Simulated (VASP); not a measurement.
Wanted: the native input for a VASP 6.6.1 run.

| Item | Value |
| --- | --- |
| Task | single point |
| Functional | r2SCAN |
| Dispersion | rVV10 |
| Potentials or basis | VASP PAW PBE potentials, release 64 (In_d, As) |
| Cutoff | 550 eV |
| k mesh | 10 × 10 × 10 |
| Occupations | gaussian, width 0.02 eV |
| Spin | no spin polarisation |
| Dipole correction | no |
| Further INCAR settings | ALGO = Normal; EDIFF = 1e-06; NBANDS = 16 |

InAs:

```
In As
1.0
     0.00000    2.80760    2.80760
     2.80760    0.00000    2.80760
     2.80760    2.80760    0.00000
In As
1 1
Direct
  0.00000 0.00000 0.00000
  0.25000 0.25000 0.25000
```

The input as run:

POSCAR

```
InAs
1.0
    0.0000000000      2.8075988780      2.8075988780
    2.8075988780      0.0000000000      2.8075988780
    2.8075988780      2.8075988780      0.0000000000
In As
1 1
Direct
    0.0000000000      0.0000000000      0.0000000000
    0.2500000000      0.2500000000      0.2500000000
```

INCAR.step1

```
SYSTEM = InAs
PREC = Accurate
ENCUT = 550
ISMEAR = 0
SIGMA = 0.02
LREAL = .False.
LASPH = .True.
NELM = 120
NBANDS = 16
GGA = PE
ALGO = Normal
EDIFF = 1E-5
LWAVE = .True.
LCHARG = .False.
GGA_COMPAT = .False.
```

INCAR.step2

```
SYSTEM = InAs
PREC = Accurate
ENCUT = 550
EDIFF = 1E-6
ISMEAR = 0
SIGMA = 0.02
LREAL = .False.
LASPH = .True.
NELM = 120
ALGO = Normal
ISIF = 2
LWAVE = .False.
LCHARG = .False.
METAGGA = R2SCAN
LMIXTAU = .True.
LUSE_VDW = .True.
IVDW_NL = 2
BPARAM = 11.95
CPARAM = 0.0093
NBANDS = 16
ISTART = 1
GGA_COMPAT = .False.
```

KPOINTS

```
Automatic mesh
0
Gamma
  10 10 10
  0 0 0
```

Potentials or basis: VASP PAW PBE potentials, release 64 (In_d, As).

Launch:

```sh
$ cat potpaw_PBE.64/In_d/POTCAR potpaw_PBE.64/As/POTCAR > POTCAR
$ cp INCAR.step1 INCAR
$ mpirun -np 1 vasp_std > vasp.out
$ cp INCAR.step2 INCAR
$ mpirun -np 1 vasp_std > vasp.out
```

Results of the run:

| Quantity | Value |
| --- | --- |
| Pressure | 25.3 GPa |
| Band gap on the k mesh | 1.33 eV (least direct gap 1.43 eV) |

Caveat: the cell stands under pressure; the PAW data sets were made with another functional, which shifts forces and pressure a little; spin-orbit coupling is left out, which moves the levels of the heavy elements.

It took 3 min on 1 thread of Intel(R) Xeon(R) Processor (Emerald Rapids), with other jobs on the host, peak memory 0.3 GiB.
